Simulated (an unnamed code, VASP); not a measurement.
# Two plane-wave programs on MgSe

```
Mg Se
1.0
     0.00000    2.93563    2.93563
     2.93563    0.00000    2.93563
     2.93563    2.93563    0.00000
Mg Se
1 1
Direct
  0.00000 0.00000 0.00000
  0.25000 0.25000 0.25000
```

Alike in both runs: functional LDA; k mesh 8 × 8 × 8; occupations gaussian, width 0.02 eV; no spin polarisation.

The unnamed code relaxed the structure, and its values are those at the end. VASP's run is a single point on that final structure, the one shown.

```csv
,VASP,unnamed code
version,VASP 6.6.1,unnamed code
potentials or method,"VASP PAW LDA potentials, release 64 (Mg, Se), cutoff 600 eV","scalar-relativistic, plane waves, PAW"
valence electrons in the cell,8,26
```

|  | VASP | unnamed code | unnamed code less VASP |
| --- | --- | --- | --- |
| gap on the k mesh at the Fermi level (eV) | 2.57 | 2.55 | -0.018 |
| least direct gap on the mesh (eV) | 2.57 | 2.55 | -0.018 |
| pressure (GPa) | -0.2 | 0.0 | +0.16 |

LDA's correlation is that of Perdew and Zunger in VASP and of Perdew and Wang (1992) in the unnamed code. VASP's potentials hold 8 valence electrons a cell and the unnamed code's 26, so a difference there can come from the potentials and not from the codes.

Run times:

|  | unnamed code | VASP |
| --- | --- | --- |
| wall time | 2.9 s | not given |
| run on | 4 threads | 1 core |
| processor | Intel Xeon Platinum 8488C (Sapphire Rapids) | AMD EPYC 9R45 (Zen 5) |
| launch command | `dft run input.yaml --threads 4 --pin off --max-ram 10240MiB --backend cpu --events-out ev --progress --plain --runs-dir out` | `mpirun -np 1 vasp_std > vasp.out` |

Each run was timed once on a shared host, so it is rough. The unnamed code's time covers its whole relaxation, of 4 steps. The unnamed code was a development build.
